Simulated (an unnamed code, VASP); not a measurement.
**LaHg2 in VASP and in the unnamed code**

File INCAR:

```
SYSTEM = LaHg2
ALGO = Normal ; EDIFF = 1E-8
ENCUT = 520 ; GGA = CA
ISIF = 2 ; ISMEAR = -1
LASPH = .True. ; LCHARG = .False.
LEFG = .True. ; LREAL = .False.
LWAVE = .False. ; NBANDS = 24
NELM = 60 ; PREC = Accurate
SIGMA = 0.08
```

KPOINTS

```
k-points
0
Gamma
  8 8 9
  0 0 0
```

The input POSCAR:

```
LaHg2
1.0
    5.0552386287      0.0000000000      0.0000000000
   -2.5276193144      4.3779650747      0.0000000000
    0.0000000000      0.0000000000      3.7113906736
La Hg
1 2
Direct
    0.0000000000      0.0000000000      0.0000000000
    0.3333333333      0.6666666667      0.5000000000
    0.6666666667      0.3333333333      0.5000000000
```

Input for the unnamed code:

```yaml
crystal:
  lattice:
    - [5.0552386287, 0.0, 0.0]
    - [-2.5276193144, 4.3779650747, 0.0]
    - [0.0, 0.0, 3.7113906736]
  atoms:
    - { symbol: La, position: [0.0, 0.0, 0.0] }
    - { symbol: Hg, position: [0.3333333333, 0.6666666667, 0.5] }
    - { symbol: Hg, position: [0.6666666667, 0.3333333333, 0.5] }
kpoints:
  mp_grid: { grid: [8, 8, 9] }
scf:
  occupations: { method: fermi_dirac, width: 0.08 }
hamiltonian:
  xc: lda
  pseudopotentials: { kind: all_electron, datasets: crystal }
output:
  forces: true
  stress: true
  eigenvalues: true
  efg: { contact_densities: true }
```

Change from the starting cell: volume scaled by 1.06, crystal datasets.

Alike in both runs: task electric field gradients; functional LDA; k mesh 8 × 8 × 9; occupations fermi-dirac, width 0.08 eV; no spin polarisation.

```csv
,VASP,unnamed code
version,VASP 6.6.1,unnamed code
potentials or method,"VASP PAW LDA potentials, release 64 (La, Hg), cutoff 520 eV","all-electron PAW with datasets made for the crystal, scalar-relativistic"
```

|  | VASP | unnamed code | unnamed code less VASP |
| --- | --- | --- | --- |
| pressure (GPa) | -5.7 | -6.0 | -0.31 |
| traceless stress, the component that is largest in VASP (GPa) | 0.22 | 0.43 | +0.210 |
| size of Vzz on the site where it differs most (V/Å²) | 287.3 | 257.7 | -29.64 |

LDA's correlation is that of Perdew and Zunger in VASP and of Perdew and Wang (1992) in the unnamed code. The unnamed code ran all-electron here, and VASP with PAW potentials.

Spin-orbit coupling is off throughout.

Time and hardware:

|  | VASP | unnamed code |
| --- | --- | --- |
| wall time | not given | 11 s |
| run on | 1 core | 1 thread |
| processor | Intel Xeon 6975P-C (Granite Rapids) | Intel Xeon 6975P-C (Granite Rapids) |
| launch command | `mpirun -np 1 vasp_std > vasp.out` | `dft run input.yaml --threads 1 --pin off --max-ram 4096MiB --backend cpu --events-out ev --progress --plain --runs-dir out` |

Each time is that of a single run on a shared host, so it is rough. A run may also have computed things that aren't shown. The unnamed code was a development build. These times show the scale of the cost.
